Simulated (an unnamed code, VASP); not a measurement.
Ag in VASP and in the unnamed code

Contents of INCAR:

```
SYSTEM = Ag
ALGO = Normal
EDIFF = 1E-8
ENCUT = 520
ISIF = 2
ISMEAR = -1
LASPH = .True.
LCHARG = .False.
LEFG = .True.
LREAL = .False.
LWAVE = .False.
NBANDS = 12
NELM = 100
PREC = Accurate
SIGMA = 0.05
```

KPOINTS

```
k-points
0
Gamma
  15 15 15
  0 0 0
```

POSCAR

```
Ag
1.0
   -0.0408620000      2.0226690000      2.0226690000
    2.0226690000     -0.0408620000      2.0226690000
    2.0226690000      2.0226690000     -0.0408620000
Ag
1
Direct
    0.0000000000      0.0000000000      0.0000000000
```

Input for the unnamed code:

```yaml
crystal:
  lattice:
    - [-0.040862, 2.022669, 2.022669]
    - [2.022669, -0.040862, 2.022669]
    - [2.022669, 2.022669, -0.040862]
  atoms:
    - { symbol: Ag, position: [0.0, 0.0, 0.0] }
kpoints:
  mp_grid: { grid: [15, 15, 15] }
scf:
  occupations: { method: fermi_dirac, width: 0.05 }
hamiltonian:
  xc: lda
  pseudopotentials: { kind: all_electron, datasets: crystal }
output:
  forces: true
  stress: true
  eigenvalues: true
  efg: { contact_densities: true }
```

Change from the starting cell: equal xy, yz and zx shear strains of -2 %, crystal datasets.

Alike in both runs: task electric field gradients; functional LDA; k mesh 15 × 15 × 15; occupations fermi-dirac, width 0.05 eV; no spin polarisation.

```csv
,VASP,unnamed code
version,VASP 6.6.1,unnamed code
potentials or method,"VASP PAW LDA potentials, release 64 (Ag), cutoff 520 eV","all-electron PAW with datasets made for the crystal, scalar-relativistic"
```

|  | VASP | unnamed code | unnamed code less VASP |
| --- | --- | --- | --- |
| pressure (GPa) | -7.1 | -7.3 | -0.15 |
| traceless stress, the component that is largest in VASP (GPa) | 0.48 | 0.48 | +0.001 |
| size of Vzz on the site where it differs most (V/Å²) | 1.9 | 1.4 | -0.54 |

LDA's correlation is that of Perdew and Zunger in VASP and of Perdew and Wang (1992) in the unnamed code. The unnamed code ran all-electron here, and VASP with PAW potentials.

Cost of the runs:

- unnamed code: 10 s of wall time on 1 thread of an Arm Neoverse V2, started by `dft run input.yaml --threads 1 --pin off --max-ram 3072MiB --backend cpu --events-out ev --progress --plain --runs-dir out`.

Each run was timed once on a shared host, so it is rough. A run may also have computed things that aren't shown. The unnamed code was a development build. These times show the scale of the cost.
